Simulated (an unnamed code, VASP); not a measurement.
**Ta3N in VASP and in the unnamed code**

File INCAR:

```
ALGO = Normal
EDIFF = 1E-7
ENCUT = 520
GGA = PE
ISIF = 2
ISMEAR = 0
LASPH = T
LCHARG = T
LELF = T
LREAL = F
LVHAR = T
LWAVE = F
NBANDS = 27
NELM = 60
PREC = Accurate
SIGMA = 0.1
```

Contents of KPOINTS:

```
k-points
0
Gamma
  6 6 6
```

The input POSCAR:

```
Ta3N
1.0
    2.1621307400      1.2483067700      4.3132176400
   -2.1621307400      1.2483067700      4.3132176400
    0.0000000000     -2.4966135300      4.3132176400
Ta N
3 1
Direct
    0.7020093600      0.7020093600      0.7020093600
    0.2979906400      0.2979906400      0.2979906400
    0.5000000000      0.5000000000      0.5000000000
    0.0000000000      0.0000000000      0.0000000000
```

Input for the unnamed code:

```yaml
crystal:
  lattice:
    - [2.16213074, 1.24830677, 4.31321764]
    - [-2.16213074, 1.24830677, 4.31321764]
    - [0.0, -2.49661353, 4.31321764]
  atoms:
    - { symbol: Ta, position: [0.70200936, 0.70200936, 0.70200936] }
    - { symbol: Ta, position: [0.29799064, 0.29799064, 0.29799064] }
    - { symbol: Ta, position: [0.5, 0.5, 0.5] }
    - { symbol: "N", position: [0.0, 0.0, 0.0] }
basis:
  ecutwfc: 420
kpoints:
  mp_grid: { grid: [6, 6, 6] }
hamiltonian:
  xc: pbe
scf:
  occupations: { method: gaussian, width: 0.1 }
  lower_state_search: "off"
output:
  forces: true
  stress: true
  eigenvalues: true
```

Alike in both runs: task single point; functional PBE; k mesh 6 × 6 × 6; occupations gaussian, width 0.1 eV; no spin polarisation.

|  | VASP | unnamed code |
| --- | --- | --- |
| version | VASP 6.6.1 | unnamed code |
| potentials or method | VASP PAW PBE potentials, release 64 (Ta_pv, N) | scalar-relativistic, plane waves, PAW |
| plane-wave cutoff (eV) | 520 | 420 |
| valence electrons in the cell | 38 | 44 |

VASP gave:

```
gap on the k mesh at the Fermi level (eV)                     : none
pressure (GPa)                                                : -0.8
traceless stress, the component that is largest in VASP (GPa) : 9.03
rms of the force components (eV/Å)                            : 1.199
```

Task: Estimate the unnamed code's values.

Result: gap on the k mesh at the Fermi level (eV): none; pressure (GPa): -1.0; traceless stress, the component that is largest in VASP (GPa): 9.04; rms of the force components (eV/Å): 1.190.

Atom by atom the forces differ by 0.009 eV/Å (rms over components). A gap of «none» marks a metal or a gap that the smearing closes. VASP's potentials hold 38 valence electrons a cell and the unnamed code's 44, so a difference there can come from the potentials and not from the codes.

Spin-orbit coupling is off throughout.

Run times:

|  | VASP | unnamed code |
| --- | --- | --- |
| wall time | not given | 2.1 s |
| run on | 1 core | 1 thread |
| processor | Intel Xeon 6975P-C (Granite Rapids) | Intel Xeon Platinum 8488C (Sapphire Rapids) |
| launch command | `mpirun -np 1 vasp_std > vasp.out` | `dft run input.yaml --threads 1 --pin off --max-ram 2560MiB --backend cpu --events-out ev --progress --plain --runs-dir out` |

Each run was timed once on a host shared with other jobs, which can slow it. A time includes anything else that the run computed. The unnamed code was a development build. These times show the scale of the cost.
